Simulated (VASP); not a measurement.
# P (R-3m) in VASP: notebook

Runs on P. Level: PBE. Tasks: single point, relaxation of cell and atoms.

Program: VASP 6.6.1. These are calculated values, not measurements. Logs are shortened: lines on timing, memory, paths and dates and some standing lists are left out, and cuts for length are marked.

### 1 The cell of the first run

Symmetry: R-3m, No. 166, trigonal system. The conventional cell has a = 2.709 Å, b = 2.709 Å, c = 20.645 Å, α = 90.00°, β = 90.00°, γ = 120.00°. Within 3.6 Å of P (site symmetry -3m) lie 12 P at 2.71 to 2.83 Å. P (site symmetry 3m) has 12 P at 2.66 to 2.83 Å within 3.5 Å.

### 2 Single point, PBE

INCAR reads:

```
ALGO     = Normal         # electronic algorithm
EDIFF    = 1E-6           # SCF threshold, eV
ENCUT    = 520            # plane-wave cutoff, eV
GGA      = PE             # functional
ISIF     = 2              # what is computed and relaxed
ISMEAR   = 0              # smearing method
LASPH    = T              # aspherical terms in the spheres
LCHARG   = F              # write CHGCAR
LREAL    = F              # projectors in reciprocal space
LWAVE    = F              # write WAVECAR
NBANDS   = 14             # bands
NELM     = 60             # most SCF steps
PREC     = Accurate       # precision mode
SIGMA    = 0.1            # smearing width, eV
```

KPOINTS reads:

```
k-points
0
Gamma
  6 6 6
```

POSCAR reads:

```
P
1.0
    1.3545282993      0.7820372782      6.8815523106
   -1.3545282993      0.7820372782      6.8815523106
    0.0000000000     -1.5640745565      6.8815523106
P
3
Direct
    0.0000000000      0.0000000000      0.0000000000
    0.2188634943      0.2188634943      0.2188634943
    0.7811365057      0.7811365057      0.7811365057
```

Potentials or basis: VASP PAW PBE potentials, release 64 (P).

Launch:

```bash
$ cat potpaw_PBE.64/P/POTCAR > POTCAR
$ mpirun -np 1 vasp_std > vasp.out
```

OUTCAR:

```text
EDIFF = 1E-6
   ENCUT = 520
   GGA = PE
   ISIF = 2
   ISMEAR = 0
   LASPH = T
   LREAL = F
   NELM = 60
   PREC = Accurate

 ion  position               nearest neighbor table
   1  0.000  0.000  0.000-   3 2.83   3 2.83   2 2.83   2 2.83   3 2.83   2 2.83
   2  0.219  0.219  0.219-   3 2.66   3 2.66   3 2.66   1 2.83   1 2.83   1 2.83
   3  0.781  0.781  0.781-   2 2.66   2 2.66   2 2.66   1 2.83   1 2.83   1 2.83

  LATTYP: Found a trigonal (rhomboedric) cell.
 ALAT       =     7.0570596867
 COS(alpha) =     0.9263184794

  Lattice vectors:

 A1 = (   1.3545282993,   0.7820372782,   6.8815523106)
 A2 = (  -1.3545282993,   0.7820372782,   6.8815523106)
 A3 = (   0.0000000000,  -1.5640745565,   6.8815523106)

Analysis of symmetry for initial positions (statically):
=====================================================================
 Subroutine PRICEL returns:
 Original cell was already a primitive cell.

 Routine SETGRP: Setting up the symmetry group for a
 trigonal (rhombohedral) supercell.

 Subroutine GETGRP returns: Found 12 space group operations
 (whereof 12 operations were pure point group operations)
 out of a pool of 12 trial point group operations.

The static configuration has the point symmetry D_3d.

Analysis of symmetry for dynamics (positions and initial velocities):
=====================================================================
 Subroutine PRICEL returns:
 Original cell was already a primitive cell.

 Routine SETGRP: Setting up the symmetry group for a
 trigonal (rhombohedral) supercell.

 Subroutine GETGRP returns: Found 12 space group operations
 (whereof 12 operations were pure point group operations)
 out of a pool of 12 trial point group operations.

The dynamic configuration has the point symmetry D_3d.

 Subroutine INISYM returns: Found 12 space group operations
 (whereof 12 operations are pure point group operations),
 and found     1 'primitive' translations

----------------------------------------------------------------------------------------

                                     Primitive cell

  volume of cell :      43.7374

  direct lattice vectors                    reciprocal lattice vectors
     1.354528299  0.782037278  6.881552311     0.369132192  0.213118570  0.048438683
    -1.354528299  0.782037278  6.881552311    -0.369132192  0.213118570  0.048438683
     0.000000000 -1.564074557  6.881552311     0.000000000 -0.426237141  0.048438683

  length of vectors
     7.057059687  7.057059687  7.057059687     0.428980659  0.428980659  0.428980659

  position of ions in fractional coordinates (direct lattice)
     0.000000000  0.000000000  0.000000000
     0.218863494  0.218863494  0.218863494
     0.781136506  0.781136506  0.781136506

  ion indices of the primitive-cell ions
   primitive index   ion index
                 1           1
                 2           2
                 3           3

----------------------------------------------------------------------------------------

 KPOINTS: k-points

Automatic generation of k-mesh.
 Grid dimensions read from file:
 generate k-points for:    6    6    6

 Generating k-lattice:

  Cartesian coordinates                     Fractional coordinates (reciprocal lattice)
     0.061522032  0.035519762  0.008073114     0.166666667  0.000000000  0.000000000
    -0.061522032  0.035519762  0.008073114     0.000000000  0.166666667  0.000000000
     0.000000000 -0.071039523  0.008073114     0.000000000  0.000000000  0.166666667

  Length of vectors
     0.071496777  0.071496777  0.071496777

  Shift w.r.t. Gamma in fractional coordinates (k-lattice)
     0.000000000  0.000000000  0.000000000

 Subroutine IBZKPT returns following result:
 ===========================================

 Found     32 irreducible k-points:

 Following reciprocal coordinates:
            Coordinates               Weight
  0.000000  0.000000  0.000000      1.000000
  0.166667 -0.000000 -0.000000      6.000000
  0.333333 -0.000000 -0.000000      6.000000
  0.500000 -0.000000  0.000000      3.000000
  0.166667  0.166667 -0.000000      6.000000
  0.333333  0.166667 -0.000000     12.000000
[... 16 lines left out ...]
  0.500000  0.500000  0.166667      6.000000
 -0.333333  0.500000  0.166667     12.000000
 [... further k-points ...]
   k-points           NKPTS =     32   k-points in BZ     NKDIM =     32   number of bands    NBANDS=     14
   number of dos      NEDOS =    301   number of ions     NIONS =      3
   total plane-waves  NPLWV = 157464
   dimension x,y,z NGX =    54 NGY =   54 NGZ =   54
   dimension x,y,z NGXF=   108 NGYF=  108 NGZF=  108
   ions per type =               3
   NGX,Y,Z   is equivalent  to a cutoff of  12.72, 12.72, 12.72 a.u.
   NGXF,Y,Z  is equivalent  to a cutoff of  25.44, 25.44, 25.44 a.u.
 SYSTEM =  unknown system
   PREC   = accura    normal or accurate (medium, high low for compatibility)
   ISTART =      0    job   : 0-new  1-cont  2-samecut
   ICHARG =      2    charge: 1-file 2-atom 10-const
   ISPIN  =      1    spin polarized calculation?
   LNONCOLLINEAR =      F non collinear calculations
   LSORBIT =      F    spin-orbit coupling
   LASPH  =      T    aspherical Exc in radial PAW
   ENCUT  =  520.0 eV  38.22 Ry    6.18 a.u.  13.12 13.12 13.12*2*pi/ulx,y,z
   NELM   =     60;   NELMIN=  2; NELMDL= -5     # of ELM steps
   EDIFF  = 0.1E-05   stopping-criterion for ELM
   LREAL  =      F    real-space projection
   EDIFFG = 0.1E-04   stopping-criterion for IOM
   NSW    =      0    number of steps for IOM
   IBRION =     -1    ionic relax: 0-MD 1-quasi-New 2-CG
   NFREE  =      0    steps in history (QN), initial steepest desc. (CG)
   ISIF   =      2    stress and relaxation
   ISYM   =      2    0-nonsym 1-usesym 2-fastsym
   POTIM  = 0.5000    time-step for ionic-motion
   TEBEG  =    0.0;   TEEND  =   0.0 temperature during run
   PSTRESS=    0.0 pullay stress
   NELECT =      15.0000    total number of electrons
   NUPDOWN=      -1.0000    fix difference up-down
   EMIN   =  10.00;   EMAX   =-10.00  energy-range for DOS
   EFERMI =   0.00;   METHOD = LEGACY
   ISMEAR =     0;   SIGMA  =   0.10  broadening in eV -4-tet -1-fermi 0-gaus
   EFERMI_NEDOS =   21; number of points for ismear=-14 and -15
   IALGO  =     38    algorithm
   IMIX   =      4    mixing-type and parameters
     AMIX     =   0.40;   BMIX     =  1.00
     AMIX_MAG =   1.60;   BMIX_MAG =  1.00
  volume/ion in A,a.u.               =      14.58        98.38
  Fermi-wavevector in a.u.,A,eV,Ry     =   1.145920  2.165474 17.866245  1.313132
  Thomas-Fermi vector in A             =   2.282606
   LORBIT       =      0    0 simple, 1 ext, 2 COOP (PROOUT), +10 PAW based schemes
   GGA     = PE    functional components
   LHFCALC =     F    Hartree Fock is set to
   AEXX    =    0.0000 exact exchange contribution
   IVDW    =     0    specifies the selected vdW correction
   LEPSILON=     F    determine dielectric tensor
   LRPA    =     F    only Hartree local field effects (RPA)
 non-spin polarized calculation
 Gauss-broadening in eV      SIGMA  =   0.10
  energy-cutoff  :      520.00
  volume of cell :       43.74
 maximum number of plane-waves:      1189
 NGX is ok and might be reduce to    54

 number of electron      14.9999999 magnetization

 Free energy of the ion-electron system (eV)
  ---------------------------------------------------
  ext. energy  EPLUGINS =         0.00000000
  ---------------------------------------------------
  free energy    TOTEN  =       -13.85235610 eV

  energy without entropy =      -13.84611123  energy(sigma->0) =      -13.84923367

 E-fermi :   9.5042     XC(G=0): -11.4627

 val. band max:        9.4957023829   @ k =  -0.3333   0.1667   0.0000
 cond. band min:       9.8111580442   @ k =   0.5000   0.3333  -0.0000
 fundamental gap:      0.3154556613
 Fermi energy:         9.5041954768

 k-point     1 :       0.0000    0.0000    0.0000
  band No.  band energies     occupation
      1      -6.6545      2.00000
      2      -3.8850      2.00000
      3      -3.4563      2.00000
      4       5.2308      2.00000
      5       5.6870      2.00000
      6      15.0068      0.00000
      7      15.0068      0.00000
      8      15.6073      0.00000
      9      15.6073      0.00000
     10      15.9894      0.00000
     11      16.6008      0.00000
     12      16.6008      0.00000
     13      20.2352      0.00000
     14      20.6580      0.00000

 k-point     2 :       0.1667   -0.0000   -0.0000
  band No.  band energies     occupation
      1      -5.9405      2.00000
      2      -3.3380      2.00000
      3      -2.6031      2.00000
      4       5.4656      2.00000
      5       6.7144      2.00000
      6      10.5736      0.00000
      7      11.7716      0.00000
      8      13.3101      0.00000
      9      13.8277      0.00000
     10      14.0782      0.00000
     11      15.4564      0.00000
     12      16.2486      0.00000
     13      18.0415      0.00000
     14      18.8526      0.00000

 k-point     3 :       0.3333   -0.0000   -0.0000
  band No.  band energies     occupation
      1      -3.8317      2.00000
      2      -1.5333      2.00000
      3      -0.3281      2.00000
      4       4.7923      2.00000
      5       6.3008      2.00000
      6       6.9002      2.00000
      7       8.5136      2.00000
      8       9.4115      1.80999
      9      11.6479      0.00000
     10      12.3545      0.00000
     11      13.1620      0.00000
     12      15.0396      0.00000
     13      15.6868      0.00000
     14      16.7621      0.00000
[... 324 lines left out ...]
 k-point    23 :       0.5000    0.5000    0.1667
  band No.  band energies     occupation
      1      -3.5244      2.00000
      2      -2.5815      2.00000
      3       1.1325      2.00000
      4       4.4325      2.00000
      5       5.1221      2.00000
      6       6.3112      2.00000
      7       8.7512      2.00000
      8      11.3360      0.00000
      9      11.9840      0.00000
     10      12.6033      0.00000
     11      13.4387      0.00000
     12      13.9500      0.00000
     13      15.4956      0.00000
     14      17.1480      0.00000

 k-point    24 :      -0.3333    0.5000    0.1667
  band No.  band energies     occupation
      1      -1.4719      2.00000
      2      -0.7186      2.00000
      3       2.0552      2.00000
      4       4.0356      2.00000
      5       4.4566      2.00000
      6       6.1102      2.00000
      7       6.5588      2.00000
      8       7.3826      2.00000
      9       9.1719      2.00000
     10      10.0220      0.00000
     11      11.9434      0.00000
     12      13.5644      0.00000
     13      17.1127      0.00000
     14      18.3867      0.00000

 [... further k-points ...]

------------------------ aborting loop because EDIFF is reached ----------------------------------------

  FORCE on cell =-STRESS in cart. coord.  units (eV):
  Direction    XX          YY          ZZ          XY          YZ          ZX
  --------------------------------------------------------------------------------------
  -------------------------------------------------------------------------------------
  Total       -0.0608592     -0.0608592     -0.1110592      0.0000000      0.0000000      0.0000000
  in kB       -2.2293769     -2.2293769     -4.0682904      0.0000000      0.0000000      0.0000000
  external PRESSURE =      -2.8423481 kB  Pullay stress =       0.0000000 kB

 VOLUME and BASIS-vectors are now :
 -----------------------------------------------------------------------------
  energy-cutoff  :      520.00
  volume of cell :       43.74
      direct lattice vectors                 reciprocal lattice vectors
     1.354528299  0.782037278  6.881552311     0.369132192  0.213118570  0.048438683
    -1.354528299  0.782037278  6.881552311    -0.369132192  0.213118570  0.048438683
     0.000000000 -1.564074557  6.881552311     0.000000000 -0.426237141  0.048438683

 POSITION                                       TOTAL-FORCE (eV/Angst)
 -----------------------------------------------------------------------------------
      0.00000      0.00000      0.00000         0.000000     -0.000000      0.000000
      0.00000     -0.00000      4.51836         0.000000      0.000000     -0.005734
      0.00000     -0.00000     16.12630         0.000000     -0.000000      0.005734
 -----------------------------------------------------------------------------------
    total drift:                               -0.000000      0.000000      0.000000

  FREE ENERGIE OF THE ION-ELECTRON SYSTEM (eV)
  ---------------------------------------------------
  free  energy   TOTEN  =       -13.8523561036 eV

  energy  without entropy=      -13.8461112280  energy(sigma->0) =      -13.84923367
```

It took 51 s on 1 thread of Intel Xeon 6975P-C (Granite Rapids), shared host; peak memory 0.34 GiB.

Results:

```yaml
Free_energy: -13.8524 eV
Pressure: -0.3 GPa
Largest_force: 0.006 eV/Å
Band_gap_on_the_k_mesh: zero (an odd number of electrons rules out a gap without spin polarisation)
```

Forces in eV/Å, atoms in the order of the input:
```
P    0.000  0.000  0.000
P    0.000  0.000 -0.006
P    0.000  0.000  0.006
```

Caveat: the k points lie up to 0.45 Å⁻¹ apart, too coarse for converged energies and pressures of a metal; an odd number of electrons without spin polarisation forces a metal; a magnetic or distorted state may lie lower.

### 3 Relaxation of cell and atoms, PBE

This run uses another cell than the first one, of 31.97 Å³/atom.

INCAR reads:

```
PREC = Accurate
ENCUT = 600
EDIFF = 1E-6
ISMEAR = 0
SIGMA = 0.1
LREAL = False
LASPH = True
NELM = 60
ALGO = Normal
ISIF = 3
LWAVE = False
LCHARG = False
GGA = PE
IBRION = 2
NSW = 90
EDIFFG = -0.04
```

KPOINTS reads:

```
Automatic mesh
0
Gamma
  6 6 6
```

POSCAR reads:

```
P
1.0
    1.7893062867      1.0330564662      8.6476050088
   -1.7893062867      1.0330564662      8.6476050088
    0.0000000000     -2.0661129326      8.6476050088
P
3
Direct
    0.0000000000      0.0000000000      0.0000000000
    0.2222200000      0.2222200000      0.2222200000
    0.7777800000      0.7777800000      0.7777800000
```

Potentials or basis: VASP PAW PBE potentials, release 64 (P).

Launch:

```bash
$ cat potpaw_PBE.64/P/POTCAR > POTCAR
$ mpirun -np 1 vasp_std > vasp.out
```

Run time: 19 min. Hardware: 1 thread of Intel Xeon 6975P-C (Granite Rapids), shared host; peak memory 0.81 GiB.

The run converged. Its results:

* Free energy: -13.8543 eV
* Relaxed volume: 14.52 Å³/atom
* Relaxed cell: a = 7.044 Å, b = 7.044 Å, c = 7.044 Å, α = 22.15°, β = 22.15°, γ = 22.15°
* Space group after relaxing (to 0.1 Å): R-3m (No. 166)
* Pressure after relaxing: 0.1 GPa
* Largest force after relaxing: 0.003 eV/Å
* Band gap on the k mesh: zero (an odd number of electrons rules out a gap without spin polarisation)

Forces on the atoms (eV/Å):
```
P    0.000  0.000  0.000
P    0.000  0.000 -0.003
P    0.000  0.000  0.003
```

Stress tensor (GPa, compression positive):
```
0.02 0.00 0.00
0.00 0.02 0.00
0.00 0.00 0.15
```

Final structure:
```xyz
3
Lattice="1.3533 0.7813 6.8683 -1.3533 0.7813 6.8683 0.0000 -1.5627 6.8683" Properties=species:S:1:pos:R:3 pbc="T T T"
P     0.0000    0.0000   20.6049
P     0.0000    0.0000    4.5103
P     0.0000    0.0000   16.0945
```

Levels at points of the mesh, in eV from the Fermi level:
```csv
k point,band 4,band 5,band 6,band 7,band 8,band 9,band 10,band 11
"(0.00, 0.00, 0.00)",-4.28,-3.82,5.51,5.51,6.11,6.11,7.11,7.11
"(0.50, 0.00, 0.00)",-7.19,-5.62,-5.52,-0.46,0.34,1.56,2.22,2.41
"(0.50, 0.50, 0.00)",-7.29,-5.29,-4.56,-1.97,-0.10,1.21,3.47,3.79
"(0.50, 0.50, 0.50)",-7.86,1.54,2.22,5.35,5.35,6.65,6.65,6.76
```

Caveat: the volume moved by over 15 % at a fixed basis, so the end points are rough; an odd number of electrons without spin polarisation forces a metal; a magnetic or distorted state may lie lower.

### 4 Relaxation of cell and atoms, PBE

INCAR reads:

```
ALGO = Normal ; EDIFF = 1E-6
EDIFFG = -0.01 ; ENCUT = 600
GGA = PE ; IBRION = 2
ISIF = 3 ; ISMEAR = 0
LASPH = T ; LCHARG = F
LREAL = F ; LWAVE = F
NELM = 60 ; NSW = 100
PREC = Accurate ; SIGMA = 0.1
```

KPOINTS reads:

```
k-points
0
Gamma
  21 21 21
```

POSCAR reads:

```
P
1.0
    1.7455241837      1.0077788574      3.1312182243
   -1.7455241837      1.0077788574      3.1312182243
    0.0000000000     -2.0155577147      3.1312182243
P
2
Direct
    0.7266753100      0.7266753100      0.7266753100
    0.2733246900      0.2733246900      0.2733246900
```

Launch:

```bash
$ cat potpaw_PBE.64/P/POTCAR > POTCAR
$ mpirun -np 1 vasp_std > vasp.out
```

Run time: 21 min. Hardware: 1 thread of Intel Xeon Platinum 8259CL at 2.50GHz (Skylake/Cascade Lake), shared host; peak memory 0.4 GiB.

Results (log left out):

```yaml
Free_energy: -10.6509 eV
Relaxed_volume: 16.14 Å³/atom
Relaxed_cell: a = 3.679 Å, b = 3.679 Å, c = 3.679 Å, α = 56.41°, β = 56.41°, γ = 56.41°
Space_group_after_relaxing_to_0.1_Å: R-3m (No. 166)
Energy_gained_by_relaxing: 2.1 meV/atom
Ionic_steps: 8
Pressure_after_relaxing: -0.1 GPa
Band_gap_on_the_k_mesh: zero (bands 5 and 6 overlap by 0.78 eV)
```

Forces in eV/Å, atoms in the order of the input:
```
P    0.000  0.000 -0.002
P    0.000  0.000  0.002
```

The path:
```tsv
step	energy change (eV)	largest force (eV/Å)	pressure (GPa)	volume (Å³)
1	0.0000	0.1662	-0.51	33.05
2	-0.0026	0.0679	-0.32	32.80
3	-0.0032	0.0008	-0.18	32.61
4	-0.0036	0.0180	0.06	32.47
5	-0.0038	0.0394	0.33	32.31
6	-0.0040	0.0240	0.19	32.31
7	-0.0042	0.0079	-0.10	32.31
8	-0.0043	0.0024	-0.06	32.28
```

Final structure:
```xyz
2
Lattice="1.7385 1.0038 3.0827 -1.7385 1.0038 3.0827 0.0000 -2.0075 3.0827" Properties=species:S:1:pos:R:3 pbc="T T T"
P     0.0000    0.0000    6.7411
P     0.0000    0.0000    2.5071
```

Levels at points of the mesh, in eV from the Fermi level:
| k point | band 1 | band 2 | band 3 | band 4 | band 5 | band 6 | band 7 | band 8 | band 9 |
| --- | --- | --- | --- | --- | --- | --- | --- | --- | --- |
| (0.00, 0.00, 0.00) | -16.43 | -3.48 | -3.01 | -2.88 | -2.88 | 1.51 | 2.77 | 2.77 | 5.65 |

### 5 Overview

```csv
task,cell,k mesh,cutoff (eV),gap on the mesh (eV),pressure (GPa),relaxed volume (Å³/atom)
single point,"a = 7.057 Å, angles 22.1°, 3 atoms, atomic positions A",6 × 6 × 6,520,none,-0.3,-
relaxation of cell and atoms,"relaxed from a = 8.891 Å, angles 23.2°, 3 atoms, atomic positions B",6 × 6 × 6,600,none,0.1,14.52
relaxation of cell and atoms,"relaxed from a = 3.724 Å, angles 55.9°, 2 atoms, atomic positions C",21 × 21 × 21,600,none,-0.1,16.14
```

Alike in all rows: level PBE; potentials or basis VASP PAW PBE potentials, release 64 (P); no spin polarisation; smearing gaussian 0.1 eV.

Caveats: some runs use coarse meshes; an odd number of electrons without spin polarisation forces a metal (at least some runs); a magnetic or distorted state may lie lower (at least some runs); the volume moved by over 15 % at a fixed basis, so the end points are rough (at least some runs).

Total energies depend on the potentials used, so only differences within one code and one set of settings carry meaning.

The gap in the log of VASP goes by the Fermi energy; the results here count the filled bands.